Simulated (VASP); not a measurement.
# NiSO in VASP: settings compared

The runs below take NiSO through single point, with PBE, r2SCAN.

Everything below comes from runs of VASP 6.6.1. Logs are shortened: lines on timing, memory, paths and dates and some standing lists are left out, and cuts for length are marked.

### Step 1. The cell of the first run

The cell holds a slab with vacuum, 3 atoms: a = 3.048 Å, b = 3.048 Å, c = 28.729 Å, α = 90.00°, β = 90.00°, γ = 120.00°.

### Step 2. Single point, PBE

Input file INCAR:

```
PREC = Accurate
ENCUT = 520
EDIFF = 1E-6
ISMEAR = 0
SIGMA = 0.01
LREAL = False
LASPH = True
NELM = 100
ALGO = Normal
ISIF = 2
LWAVE = False
LCHARG = True
LDIPOL = True
IDIPOL = 3
DIPOL = 0.5 0.5 0.313
GGA = PE
LELF = True
LVHAR = True
LVACPOTAV = True
NBANDS = 18
```

Input file KPOINTS:

```
Automatic mesh
0
Gamma
  12 12 1
```

Input file POSCAR:

```
NiSO
1.0
    3.0482167974      0.0000000000      0.0000000000
   -1.5241083987      2.6398331828      0.0000000000
    0.0000000000      0.0000000000     28.7292417592
Ni O S
1 1 1
Direct
    0.0000000000      0.0000000000      0.3174682624
    0.3333333333      0.6666666667      0.3483859696
    0.6666666667      0.3333333333      0.2739547693
```

Potentials or basis: VASP PAW PBE potentials, release 64 (Ni, O, S).

Command:

```
$ cat potpaw_PBE.64/Ni/POTCAR potpaw_PBE.64/O/POTCAR potpaw_PBE.64/S/POTCAR > POTCAR
$ mpirun -np 1 vasp_std > vasp.out
```

OUTCAR:

```text
PREC = Accurate
   ENCUT = 520
   EDIFF = 1E-6
   ISMEAR = 0
   LREAL = False
   LASPH = True
   NELM = 100
   ISIF = 2
   GGA = PE

 ion  position               nearest neighbor table
   1  0.000  0.000  0.317-   2 1.97   2 1.97   2 1.97   3 2.16   3 2.16   3 2.16
   2  0.333  0.667  0.348-   1 1.97   1 1.97   1 1.97
   3  0.667  0.333  0.274-   1 2.16   1 2.16   1 2.16

  LATTYP: Found a hexagonal cell.
 ALAT       =     3.0482167974
 C/A-ratio  =     9.4249338773

  Lattice vectors:

 A1 = (   3.0482167974,   0.0000000000,   0.0000000000)
 A2 = (  -1.5241083987,   2.6398331828,   0.0000000000)
 A3 = (   0.0000000000,   0.0000000000,  28.7292417592)

Analysis of symmetry for initial positions (statically):
=====================================================================
 Subroutine PRICEL returns:
 Original cell was already a primitive cell.

 Routine SETGRP: Setting up the symmetry group for a
 hexagonal supercell.

 Subroutine GETGRP returns: Found  6 space group operations
 (whereof  6 operations were pure point group operations)
 out of a pool of 24 trial point group operations.

The static configuration has the point symmetry C_3v.

Analysis of symmetry for dynamics (positions and initial velocities):
=====================================================================
 Subroutine PRICEL returns:
 Original cell was already a primitive cell.

 Routine SETGRP: Setting up the symmetry group for a
 hexagonal supercell.

 Subroutine GETGRP returns: Found  6 space group operations
 (whereof  6 operations were pure point group operations)
 out of a pool of 24 trial point group operations.

The dynamic configuration has the point symmetry C_3v.

 Subroutine INISYM returns: Found  6 space group operations
 (whereof  6 operations are pure point group operations),
 and found     1 'primitive' translations

----------------------------------------------------------------------------------------

                                     Primitive cell

  volume of cell :     231.1780

  direct lattice vectors                    reciprocal lattice vectors
     3.048216797  0.000000000  0.000000000     0.328060655  0.189405908  0.000000000
    -1.524108399  2.639833183  0.000000000     0.000000000  0.378811815  0.000000000
     0.000000000  0.000000000 28.729241759     0.000000000  0.000000000  0.034807741

  length of vectors
     3.048216797  3.048216797 28.729241759     0.378811815  0.378811815  0.034807741

  position of ions in fractional coordinates (direct lattice)
     0.000000000  0.000000000  0.317468262
     0.333333333  0.666666667  0.348385970
     0.666666667  0.333333333  0.273954769

  ion indices of the primitive-cell ions
   primitive index   ion index
                 1           1
                 2           2
                 3           3

----------------------------------------------------------------------------------------

 KPOINTS: Automatic mesh

Automatic generation of k-mesh.
 Grid dimensions read from file:
 generate k-points for:   12   12    1

 Generating k-lattice:

  Cartesian coordinates                     Fractional coordinates (reciprocal lattice)
     0.027338388  0.015783826  0.000000000     0.083333333  0.000000000  0.000000000
     0.000000000  0.031567651  0.000000000     0.000000000  0.083333333  0.000000000
     0.000000000  0.000000000  0.034807741     0.000000000  0.000000000  1.000000000

  Length of vectors
     0.031567651  0.031567651  0.034807741

  Shift w.r.t. Gamma in fractional coordinates (k-lattice)
     0.000000000  0.000000000  0.000000000

 Subroutine IBZKPT returns following result:
 ===========================================

 Found     19 irreducible k-points:

 Following reciprocal coordinates:
            Coordinates               Weight
  0.000000  0.000000  0.000000      1.000000
  0.083333 -0.000000  0.000000      6.000000
  0.166667 -0.000000  0.000000      6.000000
  0.250000 -0.000000  0.000000      6.000000
  0.333333  0.000000  0.000000      6.000000
  0.416667  0.000000  0.000000      6.000000
[... 11 lines left out ...]
  0.333333  0.250000  0.000000     12.000000
  0.333333  0.333333  0.000000      2.000000
   k-points           NKPTS =     19   k-points in BZ     NKDIM =     19   number of bands    NBANDS=     18
   number of dos      NEDOS =    301   number of ions     NIONS =      3
   total plane-waves  NPLWV = 124416
   dimension x,y,z NGX =    24 NGY =   24 NGZ =  216
   dimension x,y,z NGXF=    48 NGYF=   48 NGZF=  432
   ions per type =               1   1   1
   NGX,Y,Z   is equivalent  to a cutoff of  13.09, 13.09, 12.50 a.u.
   NGXF,Y,Z  is equivalent  to a cutoff of  26.18, 26.18, 25.00 a.u.
 SYSTEM =  unknown system
   PREC   = accura    normal or accurate (medium, high low for compatibility)
   ISTART =      0    job   : 0-new  1-cont  2-samecut
   ICHARG =      2    charge: 1-file 2-atom 10-const
   ISPIN  =      1    spin polarized calculation?
   LNONCOLLINEAR =      F non collinear calculations
   LSORBIT =      F    spin-orbit coupling
   LASPH  =      T    aspherical Exc in radial PAW
   ENCUT  =  520.0 eV  38.22 Ry    6.18 a.u.   5.67  5.67 53.42*2*pi/ulx,y,z
   NELM   =    100;   NELMIN=  2; NELMDL= -5     # of ELM steps
   EDIFF  = 0.1E-05   stopping-criterion for ELM
   LREAL  =      F    real-space projection
   EDIFFG = 0.1E-04   stopping-criterion for IOM
   NSW    =      0    number of steps for IOM
   IBRION =     -1    ionic relax: 0-MD 1-quasi-New 2-CG
   NFREE  =      0    steps in history (QN), initial steepest desc. (CG)
   ISIF   =      2    stress and relaxation
   ISYM   =      2    0-nonsym 1-usesym 2-fastsym
   POTIM  = 0.5000    time-step for ionic-motion
   TEBEG  =    0.0;   TEEND  =   0.0 temperature during run
   PSTRESS=    0.0 pullay stress
   NELECT =      22.0000    total number of electrons
   NUPDOWN=      -1.0000    fix difference up-down
   EMIN   =  10.00;   EMAX   =-10.00  energy-range for DOS
   EFERMI =   0.00;   METHOD = LEGACY
   ISMEAR =     0;   SIGMA  =   0.01  broadening in eV -4-tet -1-fermi 0-gaus
   EFERMI_NEDOS =   21; number of points for ismear=-14 and -15
   IALGO  =     38    algorithm
   IMIX   =      4    mixing-type and parameters
     AMIX     =   0.40;   BMIX     =  1.00
     AMIX_MAG =   1.60;   BMIX_MAG =  1.00
  volume/ion in A,a.u.               =      77.06       520.02
  Fermi-wavevector in a.u.,A,eV,Ry     =   0.747424  1.412426  7.600789  0.558642
  Thomas-Fermi vector in A             =   1.843475
   LORBIT       =      0    0 simple, 1 ext, 2 COOP (PROOUT), +10 PAW based schemes
   GGA     = PE    functional components
   LHFCALC =     F    Hartree Fock is set to
   AEXX    =    0.0000 exact exchange contribution
   IVDW    =     0    specifies the selected vdW correction
   LEPSILON=     F    determine dielectric tensor
   LRPA    =     F    only Hartree local field effects (RPA)
 non-spin polarized calculation
 Gauss-broadening in eV      SIGMA  =   0.01
  energy-cutoff  :      520.00
  volume of cell :      231.18
 maximum number of plane-waves:      6258
 NGX is ok and might be reduce to    24
   NGX = 11   NGY = 11   NGZ =107

 number of electron      21.9999992 magnetization

 dipolmoment           0.000000      0.000000      0.111202 electrons x Angstroem

 Free energy of the ion-electron system (eV)
  ---------------------------------------------------
  ext. energy  EPLUGINS =         0.00000000
  ---------------------------------------------------
  free energy    TOTEN  =       -15.46129027 eV

  energy without entropy =      -15.46129027  energy(sigma->0) =      -15.46129027

 E-fermi :  -4.7335     XC(G=0):  -2.2152

 val. band max:       -4.7871283958   @ k =   0.1667   0.0833   0.0000
 cond. band min:      -4.4783394747   @ k =   0.3333   0.3333   0.0000
 fundamental gap:      0.3087889211
 Fermi energy:        -4.7335166373

 k-point     1 :       0.0000    0.0000    0.0000
  band No.  band energies     occupation
      1     -22.5650      2.00000
      2     -19.0301      2.00000
      3     -10.0256      2.00000
      4      -9.3981      2.00000
      5      -9.3981      2.00000
      6      -7.0307      2.00000
[... 10 lines left out ...]
     17       2.2980      0.00000
     18       2.9371      0.00000

 k-point     2 :       0.0833   -0.0000    0.0000
  band No.  band energies     occupation
      1     -22.5106      2.00000
      2     -18.9619      2.00000
      3     -10.0238      2.00000
      4      -9.3817      2.00000
      5      -9.3547      2.00000
      6      -7.1605      2.00000
[... 10 lines left out ...]
     17       2.4807      0.00000
     18       3.0847      0.00000

 k-point     3 :       0.1667   -0.0000    0.0000
  band No.  band energies     occupation
      1     -22.3616      2.00000
      2     -18.7588      2.00000
      3     -10.0501      2.00000
      4      -9.2829      2.00000
      5      -9.2355      2.00000
      6      -7.6509      2.00000
[... 10 lines left out ...]
     17       2.9675      0.00000
     18       3.5143      0.00000

 k-point     4 :       0.2500   -0.0000    0.0000
  band No.  band energies     occupation
      1     -22.1576      2.00000
      2     -18.4314      2.00000
      3     -10.1231      2.00000
      4      -9.2476      2.00000
      5      -9.0788      2.00000
      6      -8.3283      2.00000
[... 270 lines left out ...]
      4      -9.6132      2.00000
      5      -9.2515      2.00000
      6      -8.6096      2.00000
[... 10 lines left out ...]
     17       5.3097      0.00000
     18       5.8207      0.00000

 k-point    18 :       0.3333    0.2500    0.0000
  band No.  band energies     occupation
      1     -21.7016      2.00000
      2     -17.2254      2.00000
      3     -10.8612      2.00000
      4      -9.7916      2.00000
      5      -9.3092      2.00000
      6      -8.3819      2.00000
[... 10 lines left out ...]
     17       6.3078      0.00000
     18       6.4204      0.00000

 k-point    19 :       0.3333    0.3333    0.0000
  band No.  band energies     occupation
      1     -21.6795      2.00000
      2     -17.1269      2.00000
      3     -10.6032      2.00000
      4     -10.2540      2.00000
      5      -9.3380      2.00000
      6      -8.1405      2.00000
[... 10 lines left out ...]
     17       7.1760      0.00000
     18       7.6664      0.00000

------------------------ aborting loop because EDIFF is reached ----------------------------------------

  FORCE on cell =-STRESS in cart. coord.  units (eV):
  Direction    XX          YY          ZZ          XY          YZ          ZX
  --------------------------------------------------------------------------------------
  -------------------------------------------------------------------------------------
  Total        1.2151471      1.2151471      0.5343805     -0.0000000     -0.0000000      0.0000000
  in kB        8.4215675      8.4215675      3.7035198     -0.0000000     -0.0000000      0.0000000
  external PRESSURE =       6.8488849 kB  Pullay stress =       0.0000000 kB

 VOLUME and BASIS-vectors are now :
 -----------------------------------------------------------------------------
  energy-cutoff  :      520.00
  volume of cell :      231.18
      direct lattice vectors                 reciprocal lattice vectors
     3.048216797  0.000000000  0.000000000     0.328060655  0.189405908  0.000000000
    -1.524108399  2.639833183  0.000000000     0.000000000  0.378811815  0.000000000
     0.000000000  0.000000000 28.729241759     0.000000000  0.000000000  0.034807741

 POSITION                                       TOTAL-FORCE (eV/Angst)
 -----------------------------------------------------------------------------------
      0.00000      0.00000      9.12062        -0.000000     -0.000000     -0.105540
     -0.00000      1.75989     10.00886         0.000000      0.000000      0.323515
      1.52411      0.87994      7.87051         0.000000      0.000000     -0.217975
 -----------------------------------------------------------------------------------
    total drift:                                0.000000     -0.000001      0.000941

  FREE ENERGIE OF THE ION-ELECTRON SYSTEM (eV)
  ---------------------------------------------------
  free  energy   TOTEN  =       -15.4612902733 eV

  energy  without entropy=      -15.4612902733  energy(sigma->0) =      -15.46129027

 vacuum level on the upper side and lower side of the slab         3.206         0.707
```

Run time: 1.9 min. Hardware: 1 thread of Intel Xeon Platinum 8259CL at 2.50GHz (Skylake/Cascade Lake), shared host; peak memory 0.38 GiB.

What came out:

| Quantity | Value |
| --- | --- |
| Free energy | -15.4613 eV |
| Largest force | 0.324 eV/Å |
| Band gap on the k mesh | 0.31 eV (least direct gap 0.93 eV) |

Forces in eV/Å, atoms in the order of the input:
```
Ni   0.000  0.000 -0.106
O    0.000  0.000  0.324
S    0.000  0.000 -0.218
```

Spin polarisation is off, so any magnetic state and its effect on volume and gap are missing.

### Step 3. Single point, r2SCAN

POSCAR is that of step 2.

Input file INCAR.step1:

```
SYSTEM = NiSO
  ALGO = Normal
  DIPOL = 0.5 0.5 0.313
  EDIFF = 1E-4
  ENCUT = 520
  GGA = PE
  IDIPOL = 3
  ISMEAR = 0
  LASPH = .TRUE.
  LCHARG = .FALSE.
  LDIPOL = .TRUE.
  LREAL = .FALSE.
  LWAVE = .TRUE.
  NBANDS = 18
  NELM = 100
  PREC = Accurate
  SIGMA = 0.01
```

Input file INCAR.step2:

```
SYSTEM = NiSO
  ALGO = Normal
  DIPOL = 0.5 0.5 0.313
  EDIFF = 1E-7
  ENCUT = 520
  IDIPOL = 3
  ISIF = 2
  ISMEAR = 0
  ISTART = 1
  LASPH = .TRUE.
  LCHARG = .FALSE.
  LDIPOL = .TRUE.
  LMIXTAU = .TRUE.
  LREAL = .FALSE.
  LWAVE = .FALSE.
  METAGGA = R2SCAN
  NBANDS = 18
  NELM = 100
  PREC = Accurate
  SIGMA = 0.01
```

Input file KPOINTS:

```
k-points
0
G
  12 12 1
  0 0 0
```

Potentials or basis: VASP PAW PBE potentials, release 64 (Ni, O, S).

Command:

```
$ cat potpaw_PBE.64/Ni/POTCAR potpaw_PBE.64/O/POTCAR potpaw_PBE.64/S/POTCAR > POTCAR
$ cp INCAR.step1 INCAR
$ mpirun -np 1 vasp_std > vasp.out
$ cp INCAR.step2 INCAR
$ mpirun -np 1 vasp_std > vasp.out
```

Run time: 7.3 min. Hardware: 1 thread of Intel Xeon Platinum 8259CL at 2.50GHz (Skylake/Cascade Lake), shared host; peak memory 0.42 GiB.

It converged, with:

```
Free energy            : -27.1062 eV
Largest force          : 0.039 eV/Å
Band gap on the k mesh : 0.52 eV (least direct gap 1.15 eV)
```

Forces on the atoms (eV/Å):
```
Ni   0.000  0.000  0.022
O    0.000  0.000  0.017
S    0.000  0.000 -0.039
```

Levels at points of the mesh, in eV from the valence-band top:
| k point | band 9 | band 10 | band 11 | band 12 | band 13 | band 14 |
| --- | --- | --- | --- | --- | --- | --- |
| (0.00, 0.00, 0.00) | -0.31 | -0.08 | -0.08 | 2.69 | 2.69 | 5.62 |
| (0.50, 0.00, 0.00) | -1.84 | -1.78 | -0.99 | 1.70 | 2.21 | 6.98 |

Caveat: the PAW data sets were made with another functional, which shifts forces and pressure a little. Spin polarisation is off, so any magnetic state and its effect on volume and gap are missing.
